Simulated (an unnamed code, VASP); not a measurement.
Co: VASP beside the unnamed code

```
Co
1.0
     2.36086    0.00000    0.00000
    -1.18043    2.04456    0.00000
     0.00000    0.00000    3.81547
Co
2
Direct
  0.33333 0.66667 0.25000
  0.66667 0.33333 0.75000
```

Alike in both runs: task single point; functional LDA; k mesh 24 × 24 × 13; occupations fermi-dirac, width 0.05 eV; collinear spin.

|  | VASP | unnamed code |
| --- | --- | --- |
| version | VASP 6.6.1 | unnamed code |
| potentials or method | VASP PAW LDA potentials, release 64 (Co) | plane waves (420 eV) with PAW, scalar-relativistic |
| plane-wave cutoff (eV) | 520 | 420 |
| valence electrons in the cell | 18 | 34 |

VASP gave:

```
pressure (GPa)                                                : 24.2
traceless stress, the component that is largest in VASP (GPa) : -0.91
net moment per atom (μB)                                      : 1.31
size of the moment on the site where the two differ most (μB) : 1.29
```

Estimate the unnamed code's values.

pressure (GPa): 27.0; traceless stress, the component that is largest in VASP (GPa): -0.82; net moment per atom (μB): 1.40; size of the moment on the site where the two differ most (μB): 1.44.

The unnamed code warns that its potentials were made for another functional, while VASP's fit it. LDA's correlation is that of Perdew and Zunger in VASP and of Perdew and Wang (1992) in the unnamed code. Site moments also hang on the region over which each program counts them. VASP's potentials hold 18 valence electrons a cell and the unnamed code's 34, so a difference there can come from the potentials and not from the codes.
